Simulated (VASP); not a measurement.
# Sb2Ru (Pnnm) in VASP: further runs, part 2 of 2

VASP 6.6.1. Earlier steps stand in the parts before.

## 3. Single point, LDA

This run uses another cell than the first one, of 22.73 Å³/atom.

INCAR

```
ALGO = Normal
EDIFF = 1E-6
ENCUT = 500
GGA_COMPAT = F
ISIF = 2
ISMEAR = -1
LASPH = T
LCHARG = F
LREAL = F
LWAVE = F
NBANDS = 33
NELM = 120
PREC = Accurate
SIGMA = 0.1
```

KPOINTS

```
k-points
0
Gamma
  5 4 9
```

POSCAR

```
Sb2Ru
1.0
    6.1060505094      0.0000000000      0.0000000000
    0.0000000000      6.8477354765      0.0000000000
    0.0000000000      0.0000000000      3.2616081207
Sb Ru
4 2
Direct
    0.1812000000      0.3590000000      0.0000000000
    0.8188000000      0.6410000000      0.0000000000
    0.6812000000      0.1410000000      0.5000000000
    0.3188000000      0.8590000000      0.5000000000
    0.0000000000      0.0000000000      0.0000000000
    0.5000000000      0.5000000000      0.5000000000
```

Potentials or basis: VASP PAW LDA potentials, release 64 (Sb, Ru_pv).

On the command line:

```console
$ cat potpaw_LDA.64/Sb/POTCAR potpaw_LDA.64/Ru_pv/POTCAR > POTCAR
$ mpirun -np 1 vasp_std > vasp.out
```

OUTCAR:

```text
EDIFF = 1E-6
   ENCUT = 500
   ISIF = 2
   ISMEAR = -1
   LASPH = T
   LREAL = F
   NELM = 120
   PREC = Accurate

 ion  position               nearest neighbor table
   1  0.181  0.359  0.000-   5 2.70   6 2.72   6 2.72   2 2.94   3 3.77   3 3.77   3 3.77   3 3.77

   2  0.819  0.641  0.000-   5 2.70   6 2.72   6 2.72   1 2.94   4 3.77   4 3.77   4 3.77   4 3.77

   3  0.681  0.141  0.500-   6 2.70   5 2.72   5 2.72   4 2.94   1 3.77   1 3.77   1 3.77   1 3.77

   4  0.319  0.859  0.500-   6 2.70   5 2.72   5 2.72   3 2.94   2 3.77   2 3.77   2 3.77   2 3.77

   5  0.000  0.000  0.000-   1 2.70   2 2.70   3 2.72   4 2.72   3 2.72   4 2.72
   6  0.500  0.500  0.500-   3 2.70   4 2.70   1 2.72   2 2.72   1 2.72   2 2.72

  LATTYP: Found a simple orthorhombic cell.
 ALAT       =     3.2616081207
 B/A-ratio  =     1.8720981441
 C/A-ratio  =     2.0994966971

  Lattice vectors:

 A1 = (   0.0000000000,   0.0000000000,   3.2616081207)
 A2 = (   6.1060505094,   0.0000000000,   0.0000000000)
 A3 = (   0.0000000000,   6.8477354765,   0.0000000000)

Analysis of symmetry for initial positions (statically):
=====================================================================
 Subroutine PRICEL returns:
 Original cell was already a primitive cell.

 Routine SETGRP: Setting up the symmetry group for a
 simple orthorhombic supercell.

 Subroutine GETGRP returns: Found  8 space group operations
 (whereof  4 operations were pure point group operations)
 out of a pool of  8 trial point group operations.

The static configuration has the point symmetry C_2h.
 The point group associated with its full space group is D_2h.

Analysis of symmetry for dynamics (positions and initial velocities):
=====================================================================
 Subroutine PRICEL returns:
 Original cell was already a primitive cell.

 Routine SETGRP: Setting up the symmetry group for a
 simple orthorhombic supercell.

 Subroutine GETGRP returns: Found  8 space group operations
 (whereof  4 operations were pure point group operations)
 out of a pool of  8 trial point group operations.

The dynamic configuration has the point symmetry C_2h.
 The point group associated with its full space group is D_2h.

 Subroutine INISYM returns: Found  8 space group operations
 (whereof  4 operations are pure point group operations),
 and found     1 'primitive' translations

----------------------------------------------------------------------------------------

                                     Primitive cell

  volume of cell :     136.3764

  direct lattice vectors                    reciprocal lattice vectors
     6.106050509  0.000000000  0.000000000     0.163771983  0.000000000  0.000000000
     0.000000000  6.847735476  0.000000000     0.000000000  0.146033678  0.000000000
     0.000000000  0.000000000  3.261608121     0.000000000  0.000000000  0.306597225

  length of vectors
     6.106050509  6.847735476  3.261608121     0.163771983  0.146033678  0.306597225

  position of ions in fractional coordinates (direct lattice)
     0.181200000  0.359000000  0.000000000
     0.818800000  0.641000000  0.000000000
     0.681200000  0.141000000  0.500000000
     0.318800000  0.859000000  0.500000000
     0.000000000  0.000000000  0.000000000
     0.500000000  0.500000000  0.500000000

[... 39 lines left out ...]
  0.400000  0.000000  0.000000      2.000000
  0.000000  0.250000  0.000000      2.000000
  0.200000  0.250000  0.000000      4.000000
  0.400000  0.250000  0.000000      4.000000
[... 16 lines left out ...]
  0.200000  0.250000  0.222222      8.000000
  0.400000  0.250000  0.222222      8.000000
 [... further k-points ...]
   k-points           NKPTS =     45   k-points in BZ     NKDIM =     45   number of bands    NBANDS=     33
   number of dos      NEDOS =    301   number of ions     NIONS =      6
   total plane-waves  NPLWV =  57600
   dimension x,y,z NGX =    48 NGY =   50 NGZ =   24
   dimension x,y,z NGXF=    96 NGYF=  100 NGZF=   48
   ions per type =               4   2
   NGX,Y,Z   is equivalent  to a cutoff of  13.07, 12.14, 12.23 a.u.
   NGXF,Y,Z  is equivalent  to a cutoff of  26.14, 24.28, 24.47 a.u.
 SYSTEM =  unknown system
   PREC   = accura    normal or accurate (medium, high low for compatibility)
   ISTART =      0    job   : 0-new  1-cont  2-samecut
   ICHARG =      2    charge: 1-file 2-atom 10-const
   ISPIN  =      1    spin polarized calculation?
   LNONCOLLINEAR =      F non collinear calculations
   LSORBIT =      F    spin-orbit coupling
   LASPH  =      T    aspherical Exc in radial PAW
   ENCUT  =  500.0 eV  36.75 Ry    6.06 a.u.  11.13 12.48  5.95*2*pi/ulx,y,z
   NELM   =    120;   NELMIN=  2; NELMDL= -5     # of ELM steps
   EDIFF  = 0.1E-05   stopping-criterion for ELM
   LREAL  =      F    real-space projection
   EDIFFG = 0.1E-04   stopping-criterion for IOM
   NSW    =      0    number of steps for IOM
   IBRION =     -1    ionic relax: 0-MD 1-quasi-New 2-CG
   NFREE  =      0    steps in history (QN), initial steepest desc. (CG)
   ISIF   =      2    stress and relaxation
   ISYM   =      2    0-nonsym 1-usesym 2-fastsym
   POTIM  = 0.5000    time-step for ionic-motion
   TEBEG  =    0.0;   TEEND  =   0.0 temperature during run
   PSTRESS=    0.0 pullay stress
   NELECT =      48.0000    total number of electrons
   NUPDOWN=      -1.0000    fix difference up-down
   EMIN   =  10.00;   EMAX   =-10.00  energy-range for DOS
   EFERMI =   0.00;   METHOD = LEGACY
   ISMEAR =    -1;   SIGMA  =   0.10  broadening in eV -4-tet -1-fermi 0-gaus
   EFERMI_NEDOS =   21; number of points for ismear=-14 and -15
   IALGO  =     38    algorithm
   IMIX   =      4    mixing-type and parameters
     AMIX     =   0.40;   BMIX     =  1.00
     AMIX_MAG =   1.60;   BMIX_MAG =  1.00
  volume/ion in A,a.u.               =      22.73       153.39
  Fermi-wavevector in a.u.,A,eV,Ry     =   1.155870  2.184277 18.177855  1.336035
  Thomas-Fermi vector in A             =   2.292495
   LORBIT       =      0    0 simple, 1 ext, 2 COOP (PROOUT), +10 PAW based schemes
   GGA     = CA    functional components
   LHFCALC =     F    Hartree Fock is set to
   AEXX    =    0.0000 exact exchange contribution
   IVDW    =     0    specifies the selected vdW correction
   LEPSILON=     F    determine dielectric tensor
   LRPA    =     F    only Hartree local field effects (RPA)
 non-spin polarized calculation
  energy-cutoff  :      500.00
  volume of cell :      136.38
 maximum number of plane-waves:      3485
 NGX is ok and might be reduce to    48

 number of electron      48.0000005 magnetization

 Free energy of the ion-electron system (eV)
  ---------------------------------------------------
  ext. energy  EPLUGINS =         0.00000000
  ---------------------------------------------------
  free energy    TOTEN  =       -41.80347744 eV

  energy without entropy =      -41.76574452  energy(sigma->0) =      -41.78461098

 E-fermi :   8.4807     XC(G=0): -11.0719

 val. band max:        8.3050422344   @ k =   0.4000   0.5000   0.4444
 cond. band min:       8.5482910148   @ k =   0.0000   0.0000   0.3333
 fundamental gap:      0.2432487803
 Fermi energy:         8.4806587315

 k-point     1 :       0.0000    0.0000    0.0000
  band No.  band energies     occupation
      1     -33.5553      2.00000
      2     -33.5541      2.00000
      3     -33.5302      2.00000
      4     -33.5295      2.00000
      5     -33.2987      2.00000
      6     -33.2966      2.00000
[... 853 lines left out ...]
     32      12.7310      0.00000
     33      14.1142      0.00000

 [... further k-points ...]

------------------------ aborting loop because EDIFF is reached ----------------------------------------

  FORCE on cell =-STRESS in cart. coord.  units (eV):
  Direction    XX          YY          ZZ          XY          YZ          ZX
  --------------------------------------------------------------------------------------
  -------------------------------------------------------------------------------------
  Total       -9.9435966     -9.8571357     -7.8618735     -0.0000000      0.0000000      0.0000000
  in kB     -116.8193893   -115.8036292    -92.3628846     -0.0000000      0.0000000      0.0000000
  external PRESSURE =    -108.3286344 kB  Pullay stress =       0.0000000 kB

 VOLUME and BASIS-vectors are now :
 -----------------------------------------------------------------------------
  energy-cutoff  :      500.00
  volume of cell :      136.38
      direct lattice vectors                 reciprocal lattice vectors
     6.106050509  0.000000000  0.000000000     0.163771983  0.000000000  0.000000000
     0.000000000  6.847735476  0.000000000     0.000000000  0.146033678  0.000000000
     0.000000000  0.000000000  3.261608121     0.000000000  0.000000000  0.306597225

 POSITION                                       TOTAL-FORCE (eV/Angst)
 -----------------------------------------------------------------------------------
      1.10642      2.45834      0.00000         0.336448     -0.094023      0.000000
      4.99963      4.38940      0.00000        -0.336448      0.094023      0.000000
      4.15944      0.96553      1.63080         0.336448      0.094023     -0.000000
      1.94661      5.88220      1.63080        -0.336448     -0.094023      0.000000
      0.00000      0.00000      0.00000         0.000000     -0.000000      0.000000
      3.05303      3.42387      1.63080         0.000000     -0.000000      0.000000
 -----------------------------------------------------------------------------------
    total drift:                                0.000000     -0.000000     -0.000000

  FREE ENERGIE OF THE ION-ELECTRON SYSTEM (eV)
  ---------------------------------------------------
  free  energy   TOTEN  =       -41.8034774434 eV

  energy  without entropy=      -41.7657445166  energy(sigma->0) =      -41.78461098
```

OSZICAR:

```text
N       E                     dE             d eps       ncg     rms          rms(c)
DAV:   1     0.356375680084E+03    0.35638E+03   -0.22237E+04  3506   0.125E+03
DAV:   2    -0.239290255153E+02   -0.38030E+03   -0.36289E+03  3485   0.306E+02
DAV:   3    -0.423829578959E+02   -0.18454E+02   -0.17714E+02  3664   0.670E+01
DAV:   4    -0.427561809284E+02   -0.37322E+00   -0.37231E+00  3283   0.103E+01
DAV:   5    -0.427662169850E+02   -0.10036E-01   -0.10032E-01  4284   0.181E+00    0.119E+01
DAV:   6    -0.421250006068E+02    0.64122E+00   -0.17866E+00  3103   0.984E+00    0.449E+00
DAV:   7    -0.419872553421E+02    0.13775E+00   -0.93889E-01  3200   0.735E+00    0.480E+00
DAV:   8    -0.418040833251E+02    0.18317E+00   -0.51314E-01  3059   0.548E+00    0.424E-01
DAV:   9    -0.418043024579E+02   -0.21913E-03   -0.24727E-02  3418   0.756E-01    0.291E-01
DAV:  10    -0.418034860717E+02    0.81639E-03   -0.23506E-03  3329   0.323E-01    0.808E-02
DAV:  11    -0.418034817861E+02    0.42856E-05   -0.17364E-04  3316   0.828E-02    0.321E-02
DAV:  12    -0.418034780242E+02    0.37619E-05   -0.31120E-05  3326   0.389E-02    0.974E-03
DAV:  13    -0.418034774434E+02    0.58087E-06   -0.54197E-06  2980   0.165E-02
   1 F= -.41803477E+02 E0= -.41784611E+02  d E =-.377329E-01
```

Wall time 2 min (1 thread of Intel Xeon 8481C, shared host); peak memory 0.29 GiB.

What came out:

- Free energy: -41.8035 eV
- Pressure: -10.8 GPa
- Largest force: 0.349 eV/Å
- Band gap on the k mesh: 0.24 eV (least direct gap 0.57 eV)

Forces in eV/Å, atoms in the order of the input:
```
Sb   0.336 -0.094  0.000
Sb  -0.336  0.094  0.000
Sb   0.336  0.094  0.000
Sb  -0.336 -0.094  0.000
Ru   0.000  0.000  0.000
Ru   0.000  0.000  0.000
```

Caveat: the cell stands under tension; spin-orbit coupling is left out, which moves the levels of the heavy elements. A k mesh can miss the band edges.
